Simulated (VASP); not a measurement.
# BaIBr in VASP: notebook, part 2 of 2

VASP 6.6.1. Earlier steps stand in the parts before.

### Step 3. Single point, r2SCAN

POSCAR

```
BaIBr
1.0
    5.0504114418      0.0000000000      0.0000000000
   -2.5252057209      4.3737846081      0.0000000000
    0.0000000000      0.0000000000     31.8808942312
Ba Br I
1 1 1
Direct
    0.0000000000      0.0000000000      0.2865099079
    0.3333333333      0.6666666667      0.3321510037
    0.6666666667      0.3333333333      0.2282413052
```

INCAR.step1

```
ALGO = Normal
DIPOL = 0.5 0.5 0.282
EDIFF = 1E-5
ENCUT = 440
GGA = PE
GGA_COMPAT = False
IDIPOL = 3
ISMEAR = 0
LASPH = True
LCHARG = False
LDIPOL = True
LREAL = False
LWAVE = True
NBANDS = 19
NELM = 120
NELMDL = -8
PREC = Accurate
SIGMA = 0.01
```

INCAR.step2

```
ALGO = Normal
DIPOL = 0.5 0.5 0.282
EDIFF = 1E-6
ENCUT = 440
GGA_COMPAT = False
IDIPOL = 3
ISIF = 2
ISMEAR = 0
ISTART = 1
LASPH = True
LCHARG = False
LDIPOL = True
LMIXTAU = True
LREAL = False
LWAVE = False
METAGGA = R2SCAN
NBANDS = 19
NELM = 120
PREC = Accurate
SIGMA = 0.01
```

KPOINTS

```
k-points
0
Gamma
  6 6 1
```

Potentials or basis: VASP PAW PBE potentials, release 64 (Ba_sv, Br, I).

Run with:

```
cat potpaw_PBE.64/Ba_sv/POTCAR potpaw_PBE.64/Br/POTCAR potpaw_PBE.64/I/POTCAR > POTCAR
cp INCAR.step1 INCAR
mpirun -np 1 vasp_std > vasp.out
cp INCAR.step2 INCAR
mpirun -np 1 vasp_std > vasp.out
```

OUTCAR:

```text
EDIFF = 1E-6
   ENCUT = 440
   ISIF = 2
   ISMEAR = 0
   ISTART = 1
   LASPH = True
   LREAL = False
   METAGGA = R2SCAN
   NELM = 120
   PREC = Accurate

 ion  position               nearest neighbor table
   1  0.000  0.000  0.287-   2 3.26   2 3.26   2 3.26   3 3.46   3 3.46   3 3.46
   2  0.333  0.667  0.332-   1 3.26   1 3.26   1 3.26
   3  0.667  0.333  0.228-   1 3.46   1 3.46   1 3.46

  LATTYP: Found a hexagonal cell.
 ALAT       =     5.0504114418
 C/A-ratio  =     6.3125340576

  Lattice vectors:

 A1 = (   5.0504114418,   0.0000000000,   0.0000000000)
 A2 = (  -2.5252057209,   4.3737846081,   0.0000000000)
 A3 = (   0.0000000000,   0.0000000000,  31.8808942312)

Analysis of symmetry for initial positions (statically):
=====================================================================
 Subroutine PRICEL returns:
 Original cell was already a primitive cell.

 Routine SETGRP: Setting up the symmetry group for a
 hexagonal supercell.

 Subroutine GETGRP returns: Found  6 space group operations
 (whereof  6 operations were pure point group operations)
 out of a pool of 24 trial point group operations.

The static configuration has the point symmetry C_3v.

Analysis of symmetry for dynamics (positions and initial velocities):
=====================================================================
 Subroutine PRICEL returns:
 Original cell was already a primitive cell.

 Routine SETGRP: Setting up the symmetry group for a
 hexagonal supercell.

 Subroutine GETGRP returns: Found  6 space group operations
 (whereof  6 operations were pure point group operations)
 out of a pool of 24 trial point group operations.

The dynamic configuration has the point symmetry C_3v.

 Subroutine INISYM returns: Found  6 space group operations
 (whereof  6 operations are pure point group operations),
 and found     1 'primitive' translations

[... 99 lines left out ...]
  volume/ion in A,a.u.               =     234.74      1584.13
  Fermi-wavevector in a.u.,A,eV,Ry     =   0.530771  1.003011  3.833001  0.281718
  Thomas-Fermi vector in A             =   1.553486
   LORBIT       =      0    0 simple, 1 ext, 2 COOP (PROOUT), +10 PAW based schemes
   METAGGA = R2SCAN    functional components
   LHFCALC =     F    Hartree Fock is set to
   AEXX    =    0.0000 exact exchange contribution
   IVDW    =     0    specifies the selected vdW correction
   LEPSILON=     F    determine dielectric tensor
   LRPA    =     F    only Hartree local field effects (RPA)
 non-spin polarized calculation
 Gauss-broadening in eV      SIGMA  =   0.01
  energy-cutoff  :      440.00
  volume of cell :      704.23
 maximum number of plane-waves:     14827
 NGX is ok and might be reduce to    36
   NGX = 17   NGY = 17   NGZ =109

 number of electron      24.0000002 magnetization

 dipolmoment           0.000000      0.000000     -0.064981 electrons x Angstroem

 Free energy of the ion-electron system (eV)
  ---------------------------------------------------
  ext. energy  EPLUGINS =         0.00000000
  ---------------------------------------------------
  free energy    TOTEN  =       -70.81565958 eV

  energy without entropy =      -70.81565958  energy(sigma->0) =      -70.81565958

 E-fermi :  -5.8200     XC(G=0):  -1.6819

 val. band max:       -5.9129191744   @ k =   0.0000   0.0000   0.0000
 cond. band min:      -0.9464425776   @ k =   0.5000   0.0000   0.0000
 fundamental gap:      4.9664765967
 Fermi energy:        -5.8199901771

 k-point     1 :       0.0000    0.0000    0.0000
  band No.  band energies     occupation
      1     -32.7428      2.00000
      2     -19.3683      2.00000
      3     -17.6159      2.00000
      4     -17.4635      2.00000
      5     -17.4635      2.00000
      6     -16.1836      2.00000
[... 131 lines left out ...]
      6     -16.1140      2.00000
[... 11 lines left out ...]
     18       2.5517      0.00000
     19       2.9678      0.00000

------------------------ aborting loop because EDIFF is reached ----------------------------------------

 vacuum level on the upper side and lower side of the slab       (xc-potential included)        -0.262         0.259

  FORCE on cell =-STRESS in cart. coord.  units (eV):
  Direction    XX          YY          ZZ          XY          YZ          ZX
  --------------------------------------------------------------------------------------
  -------------------------------------------------------------------------------------
  Total        0.1859832      0.1859832      0.1467073      0.0000000     -0.0000000      0.0000000
  in kB        0.4231259      0.4231259      0.3337703      0.0000000     -0.0000000      0.0000000
  external PRESSURE =       0.3933407 kB  Pullay stress =       0.0000000 kB

 VOLUME and BASIS-vectors are now :
 -----------------------------------------------------------------------------
  energy-cutoff  :      440.00
  volume of cell :      704.23
      direct lattice vectors                 reciprocal lattice vectors
     5.050411442  0.000000000  0.000000000     0.198003670  0.114317472  0.000000000
    -2.525205721  4.373784608  0.000000000     0.000000000  0.228634944  0.000000000
     0.000000000  0.000000000 31.880894231     0.000000000  0.000000000  0.031366749

 POSITION                                       TOTAL-FORCE (eV/Angst)
 -----------------------------------------------------------------------------------
      0.00000      0.00000      9.13419         0.000000     -0.000000      0.004666
     -0.00000      2.91586     10.58927        -0.000000      0.000000      0.046972
      2.52521      1.45793      7.27654        -0.000000     -0.000000     -0.051638
 -----------------------------------------------------------------------------------
    total drift:                                0.000000     -0.000000      0.000634

  FREE ENERGIE OF THE ION-ELECTRON SYSTEM (eV)
  ---------------------------------------------------
  free  energy   TOTEN  =       -70.8156595798 eV

  energy  without entropy=      -70.8156595798  energy(sigma->0) =      -70.81565958

 vacuum level on the upper side and lower side of the slab         1.028         1.560
```

It took 8.9 min on 1 thread of Intel Xeon 8481C, shared host; peak memory 0.73 GiB.

Results:

* Free energy: -70.8157 eV
* Largest force: 0.052 eV/Å
* Band gap on the k mesh: 4.97 eV (least direct gap 5.12 eV)

Forces on the atoms (eV/Å):
```
Ba   0.000  0.000  0.005
Br   0.000  0.000  0.047
I    0.000  0.000 -0.052
```

Caveat: the PAW data sets were made with another functional, which shifts forces and pressure a little; spin-orbit coupling is left out, which moves the levels of the heavy elements.
